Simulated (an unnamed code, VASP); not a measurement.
# One calculation of Ni, two programs

Contents of INCAR:

```
SYSTEM = Ni
  PREC = Accurate
  ENCUT = 600
  EDIFF = 1E-6
  ISMEAR = -1
  SIGMA = 0.1
  LREAL = .FALSE.
  LASPH = .TRUE.
  NELM = 120
  ALGO = Normal
  ISIF = 2
  LWAVE = .FALSE.
  LCHARG = .TRUE.
  GGA = CA
  LELF = .TRUE.
  LVHAR = .TRUE.
  NBANDS = 11
  GGA_COMPAT = .FALSE.
```

The input KPOINTS:

```
regular mesh
0
G
  13 13 13
  0 0 0
```

POSCAR

```
Ni
1.0
    0.0000000000      1.7104399105      1.7104399105
    1.7104399105      0.0000000000      1.7104399105
    1.7104399105      1.7104399105      0.0000000000
Ni
1
Direct
    0.0000000000      0.0000000000      0.0000000000
```

Input for the unnamed code:

```yaml
crystal:
  lattice:
    - [0.0, 1.7104399105, 1.7104399105]
    - [1.7104399105, 0.0, 1.7104399105]
    - [1.7104399105, 1.7104399105, 0.0]
  atoms:
    - { symbol: Ni, position: [0.0, 0.0, 0.0] }
hamiltonian:
  xc: lda
  pseudopotentials:
    kind: paw
    paw:
      Ni: "pseudopotentials/Ni.paw"
basis:
  ecutwfc: 420
  fft_grid_basis: typed
kpoints:
  mp_grid: { grid: [13, 13, 13], shift: [0, 0, 0] }
magnetization:
  spin_polarized: false
scf:
  occupations: { method: fermi_dirac, width: 0.1 }
  lower_state_search: "off"
output:
  stress: true
```

Alike in both runs: task single point; functional LDA; k mesh 13 × 13 × 13; occupations fermi-dirac, width 0.1 eV; no spin polarisation.

```csv
,VASP,unnamed code
version,VASP 6.6.1,unnamed code
potentials or method,"VASP PAW LDA potentials, release 64 (Ni), cutoff 600 eV","plane waves (420 eV) with PAW, scalar-relativistic"
valence electrons in the cell,10,18
```

```csv
,VASP,unnamed code,unnamed code less VASP
pressure (GPa),0.0,0.1,+0.18
```

LDA's correlation is that of Perdew and Zunger in VASP and of Perdew and Wang (1992) in the unnamed code. VASP's potentials hold 10 valence electrons a cell and the unnamed code's 18, so a difference there can come from the potentials and not from the codes.

Run times:

|  | unnamed code | VASP |
| --- | --- | --- |
| wall time | 0.66 s | not given |
| run on | 2 threads | 1 core |
| processor | Arm Neoverse V1 | Intel Xeon 8259CL |
| launch command | `dft run input.yaml --threads 2 --pin off --max-ram 5120MiB --backend cpu --events-out ev --progress --plain --runs-dir out` | `mpirun -np 1 vasp_std > vasp.out` |

Each time is that of a single run on a shared host, so it is rough. A time includes anything else that the run computed. The unnamed code was a development build.
